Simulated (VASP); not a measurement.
# GaAs2 (P-6m2) in VASP: relaxation of cell and atoms with PBE

Aim: the relaxation of cell and atoms of GaAs2 with PBE.

Program: VASP 6.6.1. These are calculated values, not measurements. Logs are shortened: lines on timing, memory, paths and dates and some standing lists are left out, and cuts for length are marked.

**1. The cell of the first run**

It takes space group P-6m2 (No. 187, hexagonal). The conventional cell has a = 3.873 Å, b = 3.873 Å, c = 5.291 Å, α = 90.00°, β = 90.00°, γ = 120.00°. Ga (site symmetry -6m2) has 6 As at 2.65 Å within 3.5 Å. Within 3.2 Å of As (site symmetry 3m) lie 2 As at 2.43 to 2.86 Å and 3 Ga at 2.65 Å.

The cell was generated, and may not be a known phase.

**2. Relaxation of cell and atoms, PBE**

Contents of INCAR:

```
PREC = Accurate
ENCUT = 500
EDIFF = 1E-7
ISMEAR = 0
SIGMA = 0.1
LREAL = F
LASPH = T
NELM = 120
ALGO = Normal
ISIF = 3
LWAVE = F
LCHARG = F
GGA = PE
IBRION = 2
NSW = 90
EDIFFG = -0.04
GGA_COMPAT = F
NELMIN = 4
```

Contents of KPOINTS:

```
regular mesh
0
Gamma
  6 6 4
```

Contents of POSCAR:

```
GaAs2
1.0
    3.8730303094      0.0000000000      0.0000000000
   -1.9365151547      3.3541426376      0.0000000000
    0.0000000000      0.0000000000      5.2905924494
Ga As
1 2
Direct
    0.0000000000      0.0000000000      0.5000000000
    0.3333333333      0.6666666667      0.7705355953
    0.3333333333      0.6666666667      0.2294644047
```

Potentials or basis: VASP PAW PBE potentials, release 64 (Ga_d, As).

Started as:

```console
> cat potpaw_PBE.64/Ga_d/POTCAR potpaw_PBE.64/As/POTCAR > POTCAR
> mpirun -np 1 vasp_std > vasp.out
```

OUTCAR:

```text
PREC = Accurate
   ENCUT = 500
   EDIFF = 1E-7
   ISMEAR = 0
   LREAL = F
   LASPH = T
   NELM = 120
   ISIF = 3
   GGA = PE
   IBRION = 2
   NSW = 90
   EDIFFG = -0.04
   NELMIN = 4

 ion  position               nearest neighbor table
   1  0.000  0.000  0.500-   2 2.65   3 2.65   2 2.65   3 2.65   2 2.65   3 2.65
   2  0.333  0.667  0.771-   3 2.43   1 2.65   1 2.65   1 2.65   3 2.86
   3  0.333  0.667  0.229-   2 2.43   1 2.65   1 2.65   1 2.65   2 2.86

  LATTYP: Found a hexagonal cell.
 ALAT       =     3.8730303094
 C/A-ratio  =     1.3660085325

  Lattice vectors:

 A1 = (   3.8730303094,   0.0000000000,   0.0000000000)
 A2 = (  -1.9365151547,   3.3541426376,   0.0000000000)
 A3 = (   0.0000000000,   0.0000000000,   5.2905924494)

Analysis of symmetry for initial positions (statically):
=====================================================================
 Subroutine PRICEL returns:
 Original cell was already a primitive cell.

 Routine SETGRP: Setting up the symmetry group for a
 hexagonal supercell.

 Subroutine GETGRP returns: Found 12 space group operations
 (whereof 12 operations were pure point group operations)
 out of a pool of 24 trial point group operations.

The static configuration has the point symmetry D_3h.

Analysis of symmetry for dynamics (positions and initial velocities):
=====================================================================
 Subroutine PRICEL returns:
 Original cell was already a primitive cell.

 Routine SETGRP: Setting up the symmetry group for a
 hexagonal supercell.

 Subroutine GETGRP returns: Found 12 space group operations
 (whereof 12 operations were pure point group operations)
 out of a pool of 24 trial point group operations.

The dynamic configuration has the point symmetry D_3h.

 Subroutine INISYM returns: Found 12 space group operations
 (whereof 12 operations are pure point group operations),
 and found     1 'primitive' translations

----------------------------------------------------------------------------------------

                                     Primitive cell

  volume of cell :      68.7285

  direct lattice vectors                    reciprocal lattice vectors
     3.873030309  0.000000000  0.000000000     0.258195759  0.149069391  0.000000000
    -1.936515155  3.354142638  0.000000000     0.000000000  0.298138782  0.000000000
     0.000000000  0.000000000  5.290592449     0.000000000  0.000000000  0.189014748

  length of vectors
     3.873030309  3.873030309  5.290592449     0.298138782  0.298138782  0.189014748

  position of ions in fractional coordinates (direct lattice)
     0.000000000  0.000000000  0.500000000
     0.333333333  0.666666667  0.770535595
     0.333333333  0.666666667  0.229464405

  ion indices of the primitive-cell ions
   primitive index   ion index
                 1           1
                 2           2
                 3           3

----------------------------------------------------------------------------------------

 KPOINTS: regular mesh

Automatic generation of k-mesh.
 Grid dimensions read from file:
 generate k-points for:    6    6    4

 Generating k-lattice:

  Cartesian coordinates                     Fractional coordinates (reciprocal lattice)
     0.043032626  0.024844898  0.000000000     0.166666667  0.000000000  0.000000000
     0.000000000  0.049689797  0.000000000     0.000000000  0.166666667  0.000000000
     0.000000000  0.000000000  0.047253687     0.000000000  0.000000000  0.250000000

  Length of vectors
     0.049689797  0.049689797  0.047253687

  Shift w.r.t. Gamma in fractional coordinates (k-lattice)
     0.000000000  0.000000000  0.000000000

 Subroutine IBZKPT returns following result:
 ===========================================

 Found     21 irreducible k-points:

 Following reciprocal coordinates:
            Coordinates               Weight
  0.000000  0.000000  0.000000      1.000000
  0.166667 -0.000000  0.000000      6.000000
  0.333333 -0.000000  0.000000      6.000000
  0.500000  0.000000  0.000000      3.000000
  0.166667  0.166667  0.000000      6.000000
  0.333333  0.166667  0.000000     12.000000
[... 13 lines left out ...]
  0.333333  0.166667  0.500000     12.000000
  0.333333  0.333333  0.500000      2.000000
   k-points           NKPTS =     21   k-points in BZ     NKDIM =     21   number of bands    NBANDS=     15
   number of dos      NEDOS =    301   number of ions     NIONS =      3
   total plane-waves  NPLWV =  31360
   dimension x,y,z NGX =    28 NGY =   28 NGZ =   40
   dimension x,y,z NGXF=    56 NGYF=   56 NGZF=   80
   ions per type =               1   2
   NGX,Y,Z   is equivalent  to a cutoff of  12.02, 12.02, 12.57 a.u.
   NGXF,Y,Z  is equivalent  to a cutoff of  24.04, 24.04, 25.14 a.u.
 SYSTEM =  unknown system
   PREC   = accura    normal or accurate (medium, high low for compatibility)
   ISTART =      0    job   : 0-new  1-cont  2-samecut
   ICHARG =      2    charge: 1-file 2-atom 10-const
   ISPIN  =      1    spin polarized calculation?
   LNONCOLLINEAR =      F non collinear calculations
   LSORBIT =      F    spin-orbit coupling
   LASPH  =      T    aspherical Exc in radial PAW
   ENCUT  =  500.0 eV  36.75 Ry    6.06 a.u.   7.06  7.06  9.65*2*pi/ulx,y,z
   NELM   =    120;   NELMIN=  4; NELMDL= -5     # of ELM steps
   EDIFF  = 0.1E-06   stopping-criterion for ELM
   LREAL  =      F    real-space projection
   EDIFFG = -.4E-01   stopping-criterion for IOM
   NSW    =     90    number of steps for IOM
   IBRION =      2    ionic relax: 0-MD 1-quasi-New 2-CG
   NFREE  =      1    steps in history (QN), initial steepest desc. (CG)
   ISIF   =      3    stress and relaxation
   ISYM   =      2    0-nonsym 1-usesym 2-fastsym
   POTIM  = 0.5000    time-step for ionic-motion
   TEBEG  =    0.0;   TEEND  =   0.0 temperature during run
   PSTRESS=    0.0 pullay stress
   NELECT =      23.0000    total number of electrons
   NUPDOWN=      -1.0000    fix difference up-down
   EMIN   =  10.00;   EMAX   =-10.00  energy-range for DOS
   EFERMI =   0.00;   METHOD = LEGACY
   ISMEAR =     0;   SIGMA  =   0.10  broadening in eV -4-tet -1-fermi 0-gaus
   EFERMI_NEDOS =   21; number of points for ismear=-14 and -15
   IALGO  =     38    algorithm
   IMIX   =      4    mixing-type and parameters
     AMIX     =   0.40;   BMIX     =  1.00
     AMIX_MAG =   1.60;   BMIX_MAG =  1.00
  volume/ion in A,a.u.               =      22.91       154.60
  Fermi-wavevector in a.u.,A,eV,Ry     =   1.136594  2.147850 17.576618  1.291845
  Thomas-Fermi vector in A             =   2.273299
   LORBIT       =      0    0 simple, 1 ext, 2 COOP (PROOUT), +10 PAW based schemes
   GGA     = PE    functional components
   LHFCALC =     F    Hartree Fock is set to
   AEXX    =    0.0000 exact exchange contribution
   IVDW    =     0    specifies the selected vdW correction
   LEPSILON=     F    determine dielectric tensor
   LRPA    =     F    only Hartree local field effects (RPA)
 conjugate gradient relaxation of ions
 non-spin polarized calculation
 Gauss-broadening in eV      SIGMA  =   0.10
  energy-cutoff  :      500.00
  volume of cell :       68.73
 maximum number of plane-waves:      1773
   NGX = 15   NGY = 15   NGZ = 19

--------------------------------------- Ionic step        1  -------------------------------------------

 number of electron      23.0000013 magnetization

 Free energy of the ion-electron system (eV)
  ---------------------------------------------------
  ext. energy  EPLUGINS =         0.00000000
  ---------------------------------------------------
  free energy    TOTEN  =       -11.68444781 eV

  energy without entropy =      -11.67807653  energy(sigma->0) =      -11.68126217

------------------------ aborting loop because EDIFF is reached ----------------------------------------

  FORCE on cell =-STRESS in cart. coord.  units (eV):
  Direction    XX          YY          ZZ          XY          YZ          ZX
  --------------------------------------------------------------------------------------
  -------------------------------------------------------------------------------------
  Total       -0.2974088     -0.2974088      2.3266832      0.0000000     -0.0000000      0.0000000
  in kB       -6.9331029     -6.9331029     54.2389294      0.0000000     -0.0000000      0.0000000
  external PRESSURE =      13.4575745 kB  Pullay stress =       0.0000000 kB

 VOLUME and BASIS-vectors are now :
 -----------------------------------------------------------------------------
  energy-cutoff  :      500.00
  volume of cell :       68.73
      direct lattice vectors                 reciprocal lattice vectors
     3.873030309  0.000000000  0.000000000     0.258195759  0.149069391  0.000000000
    -1.936515155  3.354142638  0.000000000     0.000000000  0.298138782  0.000000000
     0.000000000  0.000000000  5.290592449     0.000000000  0.000000000  0.189014748
[... 223 lines left out ...]
 POSITION                                       TOTAL-FORCE (eV/Angst)
 -----------------------------------------------------------------------------------
      0.00000      0.00000      2.74604        -0.000000      0.000000      0.000000
     -0.00000      2.18954      4.25210         0.000000     -0.000000     -0.052192
     -0.00000      2.18954      1.23997        -0.000000      0.000000      0.052192
 -----------------------------------------------------------------------------------
    total drift:                                0.000000     -0.000000     -0.000000

  FREE ENERGIE OF THE ION-ELECTRON SYSTEM (eV)
  ---------------------------------------------------
  free  energy   TOTEN  =       -11.7591182637 eV

  energy  without entropy=      -11.7583500194  energy(sigma->0) =      -11.75873414

--------------------------------------- Ionic step        8  -------------------------------------------

 number of electron      22.9999998 magnetization

 Free energy of the ion-electron system (eV)
  ---------------------------------------------------
  ext. energy  EPLUGINS =         0.00000000
  ---------------------------------------------------
  free energy    TOTEN  =       -11.75942609 eV

  energy without entropy =      -11.75850876  energy(sigma->0) =      -11.75896742

 E-fermi :   4.0944     XC(G=0):  -9.6958

 val. band max:        3.9875172812   @ k =   0.5000   0.0000   0.0000
 cond. band min:       4.2511033052   @ k =   0.1667  -0.0000   0.5000
 fundamental gap:      0.2635860240
 Fermi energy:         4.0944290958

 k-point     1 :       0.0000    0.0000    0.0000
  band No.  band energies     occupation
      1     -10.8578      2.00000
      2     -10.8578      2.00000
      3     -10.8231      2.00000
      4     -10.8231      2.00000
      5     -10.8189      2.00000
      6      -9.2003      2.00000
      7      -5.5012      2.00000
      8      -2.8161      2.00000
      9       3.3935      2.00000
     10       3.3935      2.00000
     11       5.2424      0.00000
     12       6.2715      0.00000
     13       6.2715      0.00000
     14       8.3764      0.00000
     15       8.3764      0.00000
[... 380 lines left out ...]
 POSITION                                       TOTAL-FORCE (eV/Angst)
 -----------------------------------------------------------------------------------
      3.79356     -0.00000      2.75093        -0.000000     -0.000000      0.000000
     -0.00000      2.19021      4.25563         0.000000      0.000000      0.005132
     -0.00000      2.19021      1.24623         0.000000     -0.000000     -0.005132
 -----------------------------------------------------------------------------------
    total drift:                                0.000000     -0.000000      0.000000

  FREE ENERGIE OF THE ION-ELECTRON SYSTEM (eV)
  ---------------------------------------------------
  free  energy   TOTEN  =       -11.7594260927 eV

  energy  without entropy=      -11.7585087558  energy(sigma->0) =      -11.75896742

 reached required accuracy - stopping structural energy minimisation
```

Run time: 1.8 min. Hardware: 1 thread of Intel Xeon 8481C, shared host; peak memory 0.19 GiB.

Results:

- Free energy: -11.7594 eV
- Relaxed volume: 22.86 Å³/atom
- Relaxed cell: a = 3.794 Å, b = 3.794 Å, c = 5.502 Å, α = 90.00°, β = 90.00°, γ = 120.00°
- Space group after relaxing (to 0.1 Å): P-6m2 (No. 187)
- Energy gained by relaxing: 25.0 meV/atom
- Ionic steps: 8
- Pressure after relaxing: 0.0 GPa
- Largest force after relaxing: 0.005 eV/Å
- Band gap on the k mesh: zero (an odd number of electrons rules out a gap without spin polarisation)

Forces in eV/Å, atoms in the order of the input:
```
Ga   0.000  0.000  0.000
As   0.000  0.000  0.005
As   0.000  0.000 -0.005
```

Step by step:
```tsv
step	energy change (eV)	largest force (eV/Å)	pressure (GPa)	volume (Å³)
1	0.0000	0.6665	1.35	68.73
2	-0.0579	0.2119	-1.28	70.62
3	-0.0585	0.1432	-1.04	70.44
4	-0.0721	0.1740	-0.48	69.17
5	-0.0729	0.1591	-0.32	68.85
6	-0.0746	0.0368	0.26	68.34
7	-0.0747	0.0522	0.18	68.41
8	-0.0750	0.0051	-0.02	68.57
```

Final structure:
```
CELL_PARAMETERS angstrom
3.79356 0.00000 0.00000
-1.89678 3.28532 0.00000
0.00000 0.00000 5.50186
ATOMIC_POSITIONS crystal
Ga 0.00000 0.00000 0.50000
As 0.33333 0.66667 0.77349
As 0.33333 0.66667 0.22651
```

Caveat: an odd number of electrons without spin polarisation forces a metal; a magnetic or distorted state may lie lower.

The gap in the log of VASP goes by the Fermi energy; the results here count the filled bands.